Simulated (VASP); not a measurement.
## ZnS: single point with r2SCAN

ZnS:

```
Zn S
1.0
     3.81100    0.00000    0.00000
    -1.90550    3.30042    0.00000
     0.00000    0.00000    6.23400
Zn S
2 2
Cartesian
  0.1250 2.2003 0.0000
  2.0305 1.1001 3.1170
  0.0000 2.2003 2.4001
  1.9055 1.1001 5.5171
```

This cell differs from its parent crystal: all Zn atoms moved +0.125 Å, as atom 1 along Cartesian [1 0 0].

- Program: VASP 6.6.1
- Task: single point
- Functional: r2SCAN
- Potentials or basis: VASP PAW PBE potentials, release 64 (Zn, S)
- Cutoff: 520 eV
- k mesh: 6 × 6 × 4
- Occupations: gaussian, width 0.05 eV
- Spin: no spin polarisation
- Dipole correction: no
- Further INCAR settings: ALGO = Normal; EDIFF = 1e-06; NBANDS = 26

```json
{
  "Pressure": "0.8 GPa",
  "Largest force": "0.984 eV/Å",
  "Band gap on the k mesh": "2.78 eV"
}
```

Forces on the atoms (eV/Å):
```
Zn  -0.869  0.163  0.424
Zn  -0.869 -0.163  0.424
S    0.869  0.181 -0.424
S    0.869 -0.181 -0.424
```

Stress tensor (GPa, compression positive):
```
 2.13  0.00 -1.94
 0.00  1.32  0.00
-1.94  0.00 -0.95
```

Levels at points of the mesh, in eV from the valence-band top:
| k point | band 15 | band 16 | band 17 | band 18 | band 19 | band 20 | band 21 | band 22 |
| --- | --- | --- | --- | --- | --- | --- | --- | --- |
| (0.00, 0.00, 0.00) | -0.95 | -0.09 | -0.04 | 0.00 | 2.78 | 3.46 | 6.71 | 6.74 |
| (0.50, 0.00, 0.00) | -3.26 | -2.35 | -1.66 | -1.04 | 3.91 | 4.76 | 5.46 | 7.56 |
| (0.00, 0.50, 0.00) | -3.29 | -2.29 | -1.69 | -0.98 | 3.91 | 4.73 | 5.42 | 7.58 |
| (0.00, 0.00, 0.50) | -0.70 | -0.70 | -0.33 | -0.33 | 4.02 | 4.02 | 6.88 | 6.88 |
| (0.50, 0.00, 0.50) | -1.82 | -1.77 | -1.63 | -1.50 | 3.80 | 4.16 | 5.32 | 5.74 |
| (0.00, 0.50, 0.50) | -1.85 | -1.85 | -1.49 | -1.49 | 3.97 | 3.97 | 5.51 | 5.51 |

It took 3.5 min on 1 thread of Intel(R) Xeon(R) Platinum 8375C CPU @ 2.90GHz (Ice Lake), on a shared host, peak memory 0.25 GiB.

Caveat: the cell differs from its parent crystal (all Zn atoms moved +0.125 Å, as atom 1 along Cartesian [1 0 0]); the PAW data sets were made with another functional, which shifts forces and pressure a little.
